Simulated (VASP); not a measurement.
Tc, 2 atoms in the cell. It takes space group P6_3/mmc (No. 194, hexagonal). The conventional cell has a = 2.712 Å, b = 2.712 Å, c = 4.354 Å, α = 90.00°, β = 90.00°, γ = 120.00°. Within 3.5 Å of Tc (site symmetry -6m2) lie 12 Tc at 2.68 to 2.71 Å. 

| Quantity | Value |
| --- | --- |
| Program | VASP 6.6.1 |
| Task | single point |
| Functional | PBE |
| Potentials or basis | VASP PAW PBE potentials, release 64 (Tc_pv) |
| Cutoff | 500 eV |
| k mesh | 12 × 12 × 7 |
| Occupations | fermi-dirac, width 0.1 eV |
| Spin | no spin polarisation |
| Dipole correction | no |
| Further INCAR settings | ALGO = Normal; EDIFF = 1e-06; NBANDS = 20 |

Potentials or basis: VASP PAW PBE potentials, release 64 (Tc_pv).

Run with:

```sh
$ cat potpaw_PBE.64/Tc_pv/POTCAR > POTCAR
$ mpirun -np 1 vasp_std > vasp.out
```

Hardware: 1 thread of Intel Xeon 8481C, with other jobs on the host.

Problem. Estimate the wall time of this run.

Solution. It took 25 s on 1 thread of Intel Xeon 8481C, on a shared host, peak memory 0.16 GiB. Counts: scf iterations 11, k points 76.
